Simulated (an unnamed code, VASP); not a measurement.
# WSe2: VASP beside the unnamed code

Contents of INCAR:

```
ALGO     = Normal         # electronic algorithm
DIPOL    = 0.5 0.5 0.390
EDIFF    = 1E-6           # SCF threshold, eV
ENCUT    = 520            # plane-wave cutoff, eV
GGA      = PE             # functional
IDIPOL   = 3            
ISIF     = 2              # what is computed and relaxed
ISMEAR   = 0              # smearing method
IVDW     = 12             # dispersion correction
LASPH    = True           # aspherical terms in the spheres
LCHARG   = True           # write CHGCAR
LDIPOL   = True         
LELF     = True           # ELF
LREAL    = False          # projectors in reciprocal space
LVACPOTAV= True         
LVHAR    = True         
LWAVE    = False          # write WAVECAR
NBANDS   = 35             # bands
NELM     = 80             # most SCF steps
PREC     = Accurate       # precision mode
SIGMA    = 0.05           # smearing width, eV
```

The input KPOINTS:

```
k-points
0
Gamma
  9 9 1
```

The input POSCAR:

```
WSe2
1.0
    3.2854926209      0.0000000000      0.0000000000
   -1.6427463104      2.8453200736      0.0000000000
    0.0000000000      0.0000000000     24.2386466044
Se W
4 2
Direct
    0.3333333333      0.6666666667      0.1856539300
    0.3333333333      0.6666666667      0.3246601772
    0.6666666667      1.3333333333      0.4550304925
    0.6666666667      1.3333333333      0.5940367397
    0.6666666667      0.3333333333      0.2551570536
    1.0000000000      1.0000000000      0.5245336161
```

Input for the unnamed code:

```yaml
crystal:
  lattice:
    - [3.2854926209, 0.0, 0.0]
    - [-1.6427463104, 2.8453200736, 0.0]
    - [0.0, 0.0, 24.2386466044]
  atoms:
    - { symbol: Se, position: [0.3333333333, 0.6666666667, 0.18565393] }
    - { symbol: W, position: [0.6666666667, 0.3333333333, 0.2551570536] }
    - { symbol: Se, position: [0.3333333333, 0.6666666667, 0.3246601772] }
    - { symbol: Se, position: [0.6666666667, 1.3333333333, 0.4550304925] }
    - { symbol: W, position: [1.0, 1.0, 0.5245336161] }
    - { symbol: Se, position: [0.6666666667, 1.3333333333, 0.5940367397] }
basis:
  ecutwfc: 420
kpoints:
  mp_grid: { grid: [9, 9, 1] }
hamiltonian:
  xc: pbe
  pseudopotentials: { kind: paw, paw: { folder: soft_1 } }
  dispersion: d3bj
scf:
  occupations: { method: gaussian, width: 0.05 }
output:
  forces: true
  eigenvalues: true
  write_density: true
  write_potential: true
  elf: true
  volumetric_format: npy
efield:
  axis: 3
  dipole_correction: true
  ramp_width: 0.04
```

Alike in both runs: task single point; functional PBE; dispersion D3(BJ); k mesh 9 × 9 × 1; occupations gaussian, width 0.05 eV; no spin polarisation.

|  | VASP | unnamed code |
| --- | --- | --- |
| version | VASP 6.6.1 | unnamed code |
| potentials or method | VASP PAW PBE potentials, release 64 (Se, W_sv) | scalar-relativistic, plane waves, PAW |
| plane-wave cutoff (eV) | 520 | 420 |
| valence electrons in the cell | 52 | 92 |

The unnamed code gave:

```
gap on the k mesh at the Fermi level (eV) : 1.48
least direct gap on the mesh (eV)         : 1.62
rms of the force components (eV/Å)        : 0.014
```

Estimate VASP's values.

gap on the k mesh at the Fermi level (eV): 1.48; least direct gap on the mesh (eV): 1.61; rms of the force components (eV/Å): 0.026.

VASP's potentials hold 52 valence electrons a cell and the unnamed code's 92, so a difference there can come from the potentials and not from the codes. The unnamed code's warnings: xc potential rough in thin density.

Neither program's run includes spin-orbit coupling.

Time and hardware:

|  | VASP | unnamed code |
| --- | --- | --- |
| wall time | not given | 20 s |
| run on | 1 core | 2 threads |
| processor | Intel Xeon 6975P-C (Granite Rapids) | Intel Xeon at 2.5 GHz (Skylake/Cascade Lake) |
| launch command | `mpirun -np 1 vasp_std > vasp.out` | `dft run input.yaml --threads 2 --pin off --max-ram 6144MiB --backend cpu --events-out ev --progress --plain --runs-dir out` |

Each time is that of a single run on a host shared with other jobs, which can slow it. A time includes anything else that the run computed. The unnamed code was a development build.
